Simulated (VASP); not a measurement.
Set up this calculation in VASP 6.6.1, as the native input.

| Item | Value |
| --- | --- |
| Task | relaxation of the atoms |
| Functional | PBE |
| Dispersion | D3(BJ) |
| Potentials or basis | VASP PAW PBE potentials, release 64 (C, Cl, H) |
| Cutoff | 520 eV |
| k mesh | 1 × 1 × 1 |
| Occupations | fermi-dirac, width 0.02 eV |
| Spin | no spin polarisation |
| Dipole correction | no |
| Further INCAR settings | LREAL = Auto; ALGO = Normal; EDIFF = 1e-06; IBRION = 2; EDIFFG = -0.3; NSW = 35 |

The structure of H3CCl lies in POSCAR:

```
H3CCl
1.0
    8.3815160000      0.0000000000      0.0000000000
    0.0000000000      8.3815160000      0.0000000000
    0.0000000000      0.0000000000      8.3815160000
C Cl H
8 8 24
Direct
    0.3585372000      0.4648601000      0.5782264000
    0.7433346000      0.3674433000      0.0506435000
    0.9145213000      0.9382480000      0.8937637000
    1.0106845000      0.0765653000      0.3458552000
    0.4569985000      0.8550559000      0.5636327000
    0.8326653000      0.3907962000      0.4295236000
    0.2389400000      0.4195179000      0.0829688000
    0.3988921000      0.7810189000      0.1297614000
    0.3628768000      0.5451614000      0.7744407000
    0.6153063000      0.4918668000      0.1650757000
    1.0776641000      0.8032656000      0.9052263000
    0.8304562000     -0.0061088000      0.4210213000
    0.5023959000      0.9475171000      0.7489897000
    0.8238798000      0.3860954000      0.6413441000
    0.2830219000      0.2422002000      0.1905904000
    0.2865064000      0.7011706000      0.2908853000
    0.3517481000      0.5624879000      0.4929195000
    0.4668478000      0.3960589000      0.5584855000
    0.2544306000      0.3882020000      0.5663989000
    0.6744855000      0.3126168000     -0.0447944000
    0.8387627000      0.4398768000      0.0006297000
    0.7930157000      0.2757233000      0.1279335000
    0.9541316000      1.0473225000      0.8355546000
    0.8191456000      0.8832746000      0.8249457000
    0.8731107000      0.9645492000      1.0139633000
    1.0615092000      0.1553822000      0.4356287000
    1.0934546000     -0.0199001000      0.3194346000
    0.9844428000      0.1434588000      0.2377296000
    0.4958528000      0.9327811000      0.4671772000
    0.5193106000      0.7413605000      0.5569179000
    0.3287910000      0.8359515000      0.5563951000
    0.8154084000      0.5130438000      0.3893708000
    0.9488921000      0.3474415000      0.3912322000
    0.7389287000      0.3147032000      0.3817971000
    0.1477205000      0.4860737000      0.1470303000
    0.3470646000      0.4906757000      0.0729611000
    0.1957774000      0.3874237000     -0.0351899000
    0.3443779000      0.8924797000      0.0915616000
    0.5205076000      0.8024739000      0.1698097000
    0.3987333000      0.6956647000      0.0319393000
```

The input as run:

INCAR

```
PREC = Accurate ; ENCUT = 520
EDIFF = 1E-6 ; ISMEAR = -1
SIGMA = 0.02 ; LREAL = Auto
LASPH = T ; NELM = 100
ALGO = Normal ; ISIF = 2
LWAVE = F ; LCHARG = F
GGA = PE ; IVDW = 12
IBRION = 2 ; NSW = 35
EDIFFG = -0.3
```

KPOINTS

```
regular mesh
0
Gamma
  1 1 1
```

Potentials or basis: VASP PAW PBE potentials, release 64 (C, Cl, H).

Run with:

```sh
$ cat potpaw_PBE.64/C/POTCAR potpaw_PBE.64/Cl/POTCAR potpaw_PBE.64/H/POTCAR > POTCAR
$ mpirun -np 1 vasp_gam > vasp.out
```

Results of the run:

The energy gained by relaxing is 25.3 meV/atom. The ionic steps are 19. The pressure after relaxing is 0.6 GPa and the largest force after relaxing is 0.271 eV/Å. The band gap on the k mesh is 5.50 eV and the dispersion energy per atom is -0.055 eV.

Caveat: the k points lie up to 0.75 Å⁻¹ apart; the relaxation stopped at a loose force limit of 0.3 eV/Å, so its end isn't a converged minimum.

Run time: 16 min on 1 thread of Intel Xeon 8481C, on a shared host, peak memory 0.63 GiB.
